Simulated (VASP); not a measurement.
# SnTe (Fm-3m) in VASP: further runs

The runs below take SnTe through dielectric tensor, elastic constants, vibrations by perturbation theory, with PBEsol, PBE.

Program: VASP 6.6.1. These are calculated values, not measurements. Logs are shortened: lines on timing, memory, paths and dates and some standing lists are left out, and cuts for length are marked.

## (1) The cell of the first run

It takes space group Fm-3m (No. 225, cubic). Conventional cell: a = 6.302 Å, b = 6.302 Å, c = 6.302 Å, α = 90.00°, β = 90.00°, γ = 90.00°. Te (site symmetry m-3m) has 6 Sn at 3.15 Å within 4.1 Å. Sn (site symmetry m-3m) has 6 Te at 3.15 Å within 4.1 Å.

## (2) Dielectric tensor, PBEsol

File INCAR:

```
ALGO = Normal
EDIFF = 1E-8
ENCUT = 520
GGA = PS
ISIF = 2
ISMEAR = 0
LASPH = T
LCHARG = F
LEPSILON = T
LREAL = F
LWAVE = F
NELM = 100
PREC = Accurate
SIGMA = 0.01
```

File KPOINTS:

```
k-points
0
Gamma
  7 7 7
```

File POSCAR:

```
SnTe
1.0
    0.0000000000      3.1508500000      3.1508500000
    3.1508500000      0.0000000000      3.1508500000
    3.1508500000      3.1508500000      0.0000000000
Te Sn
1 1
Direct
    0.5000000000      0.5000000000      0.5000000000
    0.0000000000      0.0000000000      0.0000000000
```

Potentials or basis: VASP PAW PBE potentials, release 64 (Te, Sn_d).

On the command line:

```bash
$ cat potpaw_PBE.64/Te/POTCAR potpaw_PBE.64/Sn_d/POTCAR > POTCAR
$ mpirun -np 1 vasp_std > vasp.out
```

OUTCAR:

```text
EDIFF = 1E-8
   ENCUT = 520
   GGA = PS
   ISIF = 2
   ISMEAR = 0
   LASPH = T
   LEPSILON = T
   LREAL = F
   NELM = 100
   PREC = Accurate

 ion  position               nearest neighbor table
   1  0.500  0.500  0.500-   2 3.15   2 3.15   2 3.15   2 3.15   2 3.15   2 3.15
   2  0.000  0.000  0.000-   1 3.15   1 3.15   1 3.15   1 3.15   1 3.15   1 3.15

  LATTYP: Found a face centered cubic cell.
 ALAT       =     6.3017000000

  Lattice vectors:

 A1 = (   0.0000000000,   3.1508500000,   3.1508500000)
 A2 = (   3.1508500000,   0.0000000000,   3.1508500000)
 A3 = (   3.1508500000,   3.1508500000,   0.0000000000)

Analysis of symmetry for initial positions (statically):
=====================================================================
 Subroutine PRICEL returns:
 Original cell was already a primitive cell.

 Routine SETGRP: Setting up the symmetry group for a
 face centered cubic supercell.

 Subroutine GETGRP returns: Found 48 space group operations
 (whereof 48 operations were pure point group operations)
 out of a pool of 48 trial point group operations.

The static configuration has the point symmetry O_h .

Analysis of symmetry for dynamics (positions and initial velocities):
=====================================================================
 Subroutine PRICEL returns:
 Original cell was already a primitive cell.

 Routine SETGRP: Setting up the symmetry group for a
 face centered cubic supercell.

 Subroutine GETGRP returns: Found 48 space group operations
 (whereof 48 operations were pure point group operations)
 out of a pool of 48 trial point group operations.

The dynamic configuration has the point symmetry O_h .

 Subroutine INISYM returns: Found 48 space group operations
 (whereof 48 operations are pure point group operations),
 and found     1 'primitive' translations

----------------------------------------------------------------------------------------

                                     Primitive cell

  volume of cell :      62.5624

  direct lattice vectors                    reciprocal lattice vectors
     0.000000000  3.150850000  3.150850000    -0.158687338  0.158687338  0.158687338
     3.150850000  0.000000000  3.150850000     0.158687338 -0.158687338  0.158687338
     3.150850000  3.150850000  0.000000000     0.158687338  0.158687338 -0.158687338

  length of vectors
     4.455974803  4.455974803  4.455974803     0.274854533  0.274854533  0.274854533

  position of ions in fractional coordinates (direct lattice)
     0.500000000  0.500000000  0.500000000
     0.000000000  0.000000000  0.000000000

  ion indices of the primitive-cell ions
   primitive index   ion index
                 1           1
                 2           2

----------------------------------------------------------------------------------------

 KPOINTS: k-points

Automatic generation of k-mesh.
 Grid dimensions read from file:
 generate k-points for:    7    7    7

 Generating k-lattice:

  Cartesian coordinates                     Fractional coordinates (reciprocal lattice)
    -0.022669620  0.022669620  0.022669620     0.142857143  0.000000000  0.000000000
     0.022669620 -0.022669620  0.022669620     0.000000000  0.142857143  0.000000000
     0.022669620  0.022669620 -0.022669620     0.000000000  0.000000000  0.142857143

  Length of vectors
     0.039264933  0.039264933  0.039264933

  Shift w.r.t. Gamma in fractional coordinates (k-lattice)
     0.000000000  0.000000000  0.000000000

 Subroutine IBZKPT returns following result:
 ===========================================

 Found     20 irreducible k-points:

 Following reciprocal coordinates:
            Coordinates               Weight
  0.000000  0.000000  0.000000      1.000000
  0.142857  0.000000  0.000000      8.000000
  0.285714  0.000000  0.000000      8.000000
  0.428571  0.000000  0.000000      8.000000
  0.142857  0.142857  0.000000      6.000000
  0.285714  0.142857  0.000000     24.000000
[... 12 lines left out ...]
 -0.428571  0.428571  0.142857     24.000000
 -0.285714  0.428571  0.142857     24.000000
   k-points           NKPTS =     20   k-points in BZ     NKDIM =     20   number of bands    NBANDS=     14
   number of dos      NEDOS =    301   number of ions     NIONS =      2
   total plane-waves  NPLWV =  46656
   dimension x,y,z NGX =    36 NGY =   36 NGZ =   36
   dimension x,y,z NGXF=    72 NGYF=   72 NGZF=   72
   ions per type =               1   1
   NGX,Y,Z   is equivalent  to a cutoff of  13.43, 13.43, 13.43 a.u.
   NGXF,Y,Z  is equivalent  to a cutoff of  26.86, 26.86, 26.86 a.u.
 SYSTEM =  unknown system
   PREC   = accura    normal or accurate (medium, high low for compatibility)
   ISTART =      0    job   : 0-new  1-cont  2-samecut
   ICHARG =      2    charge: 1-file 2-atom 10-const
   ISPIN  =      1    spin polarized calculation?
   LNONCOLLINEAR =      F non collinear calculations
   LSORBIT =      F    spin-orbit coupling
   LASPH  =      T    aspherical Exc in radial PAW
   ENCUT  =  520.0 eV  38.22 Ry    6.18 a.u.   8.29  8.29  8.29*2*pi/ulx,y,z
   NELM   =    100;   NELMIN=  2; NELMDL= -5     # of ELM steps
   EDIFF  = 0.1E-07   stopping-criterion for ELM
   LREAL  =      F    real-space projection
   EDIFFG = 0.1E-06   stopping-criterion for IOM
   NSW    =      0    number of steps for IOM
   IBRION =     -1    ionic relax: 0-MD 1-quasi-New 2-CG
   NFREE  =      0    steps in history (QN), initial steepest desc. (CG)
   ISIF   =      2    stress and relaxation
   ISYM   =      2    0-nonsym 1-usesym 2-fastsym
   POTIM  = 0.5000    time-step for ionic-motion
   TEBEG  =    0.0;   TEEND  =   0.0 temperature during run
   PSTRESS=    0.0 pullay stress
   NELECT =      20.0000    total number of electrons
   NUPDOWN=      -1.0000    fix difference up-down
   EMIN   =  10.00;   EMAX   =-10.00  energy-range for DOS
   EFERMI =   0.00;   METHOD = LEGACY
   ISMEAR =     0;   SIGMA  =   0.01  broadening in eV -4-tet -1-fermi 0-gaus
   EFERMI_NEDOS =   21; number of points for ismear=-14 and -15
   IALGO  =     38    algorithm
   IMIX   =      4    mixing-type and parameters
     AMIX     =   0.40;   BMIX     =  1.00
     AMIX_MAG =   1.60;   BMIX_MAG =  1.00
  volume/ion in A,a.u.               =      31.28       211.10
  Fermi-wavevector in a.u.,A,eV,Ry     =   1.119387  2.115336 17.048485  1.253028
  Thomas-Fermi vector in A             =   2.256026
   LORBIT       =      0    0 simple, 1 ext, 2 COOP (PROOUT), +10 PAW based schemes
   GGA     = PS    functional components
   LHFCALC =     F    Hartree Fock is set to
   AEXX    =    0.0000 exact exchange contribution
   IVDW    =     0    specifies the selected vdW correction
   LEPSILON=     T    determine dielectric tensor
   LRPA    =     F    only Hartree local field effects (RPA)
 non-spin polarized calculation
 Gauss-broadening in eV      SIGMA  =   0.01
  energy-cutoff  :      520.00
  volume of cell :       62.56
 maximum number of plane-waves:      1705
 NGX is ok and might be reduce to    36
   NGX = 17   NGY = 17   NGZ = 17

--------------------------------------- Ionic step        1  -------------------------------------------

 number of electron      19.9999998 magnetization

 E-fermi :   6.5919     XC(G=0):  -9.6552

 val. band max:        6.5204094397   @ k =   0.4286   0.0000   0.0000
 cond. band min:       7.1829796788   @ k =   0.4286   0.0000   0.0000
 fundamental gap:      0.6625702391
 Fermi energy:         6.5918674352

 k-point     1 :       0.0000    0.0000    0.0000
  band No.  band energies     occupation
      1     -14.9796      2.00000
      2     -14.9796      2.00000
      3     -14.9724      2.00000
      4     -14.9724      2.00000
      5     -14.9724      2.00000
      6      -6.0208      2.00000
      7       2.0893      2.00000
      8       4.6676      2.00000
      9       4.6676      2.00000
     10       4.6676      2.00000
     11      10.1349      0.00000
     12      10.1349      0.00000
     13      10.1349      0.00000
     14      11.5182      0.00000
[... 307 lines left out ...]
 k-point    20 :      -0.2857    0.4286    0.1429
  band No.  band energies     occupation
      1     -14.9916      2.00000
      2     -14.9798      2.00000
      3     -14.9703      2.00000
      4     -14.9673      2.00000
      5     -14.9619      2.00000
      6      -4.3779      2.00000
      7      -0.7039      2.00000
      8       1.8327      2.00000
      9       2.5558      2.00000
     10       5.5756      2.00000
     11       7.9735      0.00000
     12      10.8892      0.00000
     13      11.7986      0.00000
     14      12.0335      0.00000

  FORCE on cell =-STRESS in cart. coord.  units (eV):
  Direction    XX          YY          ZZ          XY          YZ          ZX
  --------------------------------------------------------------------------------------
  -------------------------------------------------------------------------------------
  Total       -0.1443471     -0.1443471     -0.1443471      0.0000000      0.0000000     -0.0000000
  in kB       -3.6966267     -3.6966267     -3.6966267      0.0000000      0.0000000     -0.0000000
  external PRESSURE =      -3.6966267 kB  Pullay stress =       0.0000000 kB

 VOLUME and BASIS-vectors are now :
 -----------------------------------------------------------------------------
  energy-cutoff  :      520.00
  volume of cell :       62.56
      direct lattice vectors                 reciprocal lattice vectors
     0.000000000  3.150850000  3.150850000    -0.158687338  0.158687338  0.158687338
     3.150850000  0.000000000  3.150850000     0.158687338 -0.158687338  0.158687338
     3.150850000  3.150850000  0.000000000     0.158687338  0.158687338 -0.158687338

 POSITION                                       TOTAL-FORCE (eV/Angst)
 -----------------------------------------------------------------------------------
      3.15085      3.15085      3.15085         0.000000     -0.000000      0.000000
      0.00000      0.00000      0.00000        -0.000000      0.000000     -0.000000
 -----------------------------------------------------------------------------------
    total drift:                               -0.000000      0.000000      0.000000

  FREE ENERGIE OF THE ION-ELECTRON SYSTEM (eV)
  ---------------------------------------------------
  free  energy   TOTEN  =        -8.3444377935 eV

  energy  without entropy=       -8.3444377935  energy(sigma->0) =       -8.34443779

 HEAD OF MICROSCOPIC STATIC DIELECTRIC TENSOR (INDEPENDENT PARTICLE, excluding Hartree and local field effects)
 ------------------------------------------------------
          54.494011     0.000000    -0.000000
           0.000000    54.494011     0.000000
          -0.000000     0.000000    54.494011
 ------------------------------------------------------

 Free energy of the ion-electron system (eV)
  ---------------------------------------------------
  ---------------------------------------------------
  free energy    TOTEN  =        -9.38472357 eV

  energy without entropy =       -9.38472357

------------------------ aborting loop because EDIFF is reached ----------------------------------------

--------------------------------------- Ionic step        2  -------------------------------------------

------------------------ aborting loop because EDIFF is reached ----------------------------------------

--------------------------------------- Ionic step        3  -------------------------------------------

 Free energy of the ion-electron system (eV)
  ---------------------------------------------------
  ---------------------------------------------------
  free energy    TOTEN  =        -9.38477010 eV

  energy without entropy =       -9.38477010

------------------------ aborting loop because EDIFF is reached ----------------------------------------

 PIEZOELECTRIC TENSOR FIELD DIRECTION 3  (e Angst)
 -----------------------------------------------------------------------------
     0.06324  0.00000 -0.00000           ( -0.00000  0.00000 -0.00000)
     0.00000  0.06324 -0.00000           (  0.00000 -0.00000  0.00000)
     0.00000  0.00000 -0.08434           ( -0.00000  0.00000 -0.00003)

 PIEZOELECTRIC TENSOR FIELD DIRECTION 3  (C/m^2)
 -----------------------------------------------------------------------------
     0.01620  0.00000 -0.00000
     0.00000  0.01620 -0.00000
     0.00000  0.00000 -0.02160

 MACROSCOPIC STATIC DIELECTRIC TENSOR (including local field effects in DFT)
 ------------------------------------------------------
          52.894407     0.000000    -0.000000
           0.000000    52.894407     0.000000
           0.000000     0.000000    52.894407
 ------------------------------------------------------

 PIEZOELECTRIC TENSOR (including local field effects)  for field in x, y, z        (e  Angst)
          XX          YY          ZZ          XY          YZ          ZX
  --------------------------------------------------------------------------------
  x     0.00000     0.00000     0.00000     0.00000     0.00000     0.00000
  y     0.00000     0.00000     0.00000     0.00000     0.00000     0.00000
  z     0.00000     0.00000     0.00000     0.00000     0.00000     0.00000

 PIEZOELECTRIC TENSOR (including local field effects)  for field in x, y, z        (C/m^2)
          XX          YY          ZZ          XY          YZ          ZX
  --------------------------------------------------------------------------------
  x     0.00000     0.00000     0.00000     0.00000     0.00000     0.00000
  y     0.00000     0.00000     0.00000     0.00000     0.00000     0.00000
  z     0.00000     0.00000     0.00000     0.00000     0.00000     0.00000

 BORN EFFECTIVE CHARGES (including local field effects) (in |e|, cummulative output)
 ---------------------------------------------------------------------------------
 ion    1
    1    -7.18182     0.00000     0.00000
    2     0.00000    -7.18182     0.00000
    3     0.00000     0.00000    -7.18182
 ion    2
    1     7.18182     0.00000     0.00000
    2     0.00000     7.18182     0.00000
    3     0.00000     0.00000     7.18182
```

Wall time 12 min (1 thread of Intel Xeon 8259CL, shared host); peak memory 0.29 GiB.

Levels at points of the mesh, in eV from the Fermi level:
| k point | band 6 | band 7 | band 8 | band 9 | band 10 | band 11 | band 12 | band 13 | band 14 |
| --- | --- | --- | --- | --- | --- | --- | --- | --- | --- |
| (0.00, 0.00, 0.00) | -12.61 | -4.50 | -1.92 | -1.92 | -1.92 | 3.54 | 3.54 | 3.54 | 4.93 |

Caveat: the gap is small at this level, which inflates the dielectric constant; this odd mesh misses L, so gap, dielectric constants and Born charges aren't listed; the PAW data sets were made with another functional, which shifts forces and pressure a little; spin-orbit coupling is left out, which moves the levels of the heavy elements.

## (3) Elastic constants, PBE

File INCAR:

```
SYSTEM = SnTe
PREC = Accurate
ENCUT = 600
EDIFF = 1E-8
ISMEAR = -1
SIGMA = 0.05
LREAL = .FALSE.
LASPH = .TRUE.
NELM = 80
ALGO = Normal
ISIF = 3
LWAVE = .FALSE.
LCHARG = .FALSE.
GGA = PE
IBRION = 6
NFREE = 2
POTIM = 0.015
NSW = 1
```

File KPOINTS:

```
regular mesh
0
G
  5 5 5
  0 0 0
```

POSCAR is that of step 2.

Potentials or basis: VASP PAW PBE potentials, release 64 (Te, Sn_d).

On the command line:

```bash
$ cat potpaw_PBE.64/Te/POTCAR potpaw_PBE.64/Sn_d/POTCAR > POTCAR
$ mpirun -np 1 vasp_std > vasp.out
```

It took 9.5 min on 1 thread of Intel Xeon 8259CL, shared host; peak memory 0.26 GiB.

Results (log left out):

```yaml
Elastic_constants_C11_C12_C44: 142, 3, 16 GPa
Voigt_bulk_modulus: 49 GPa
Highest_phonon_frequency_at_Γ_LO-TO_splitting_left_out: 0 cm⁻¹
Most_unstable_mode: 25i cm⁻¹
```

Phonon frequencies in cm⁻¹ (negative: imaginary):
```
              q point        frequencies
(0.000, 0.000, 0.000)  -25 -25 -25 0 0 0
```

Elastic tensor in Voigt notation (GPa, in the Cartesian axes of the cell as first typed):
```
142   3   3   0   0   0
  3 142   3   0   0   0
  3   3 142   0   0   0
  0   0   0  16   0   0
  0   0   0   0  16   0
  0   0   0   0   0  16
```

Clamped-ion elastic tensor (GPa):
```
142   3   3   0   0   0
  3 142   3   0   0   0
  3   3 142   0   0   0
  0   0   0  16   0   0
  0   0   0   0  16   0
  0   0   0   0   0  16
```

Note on the elastic constants: the cell is under a pressure of 2.2 GPa, the mean of the first three numbers on the first "in kB" line of OUTCAR. That line isn't among those quoted here. By the convention of its IBRION = 6 tables, VASP leaves the pressure out of the nine constants of the upper-left block (C11, C12, …, C33). The slopes of stress against strain, which give the moduli and decide stability, include it. So 2.2 GPa was added to those nine, and the others, such as C44, are unchanged. That makes C11 142 GPa in place of 140, and the Voigt bulk modulus 49 GPa in place of 47.

Caveat: the cell is under stress, which shifts elastic constants; some modes are imaginary; this odd mesh misses L, so gap, dielectric constants and Born charges aren't listed; spin-orbit coupling is left out, which moves the levels of the heavy elements.

[end of part 1 of 2]
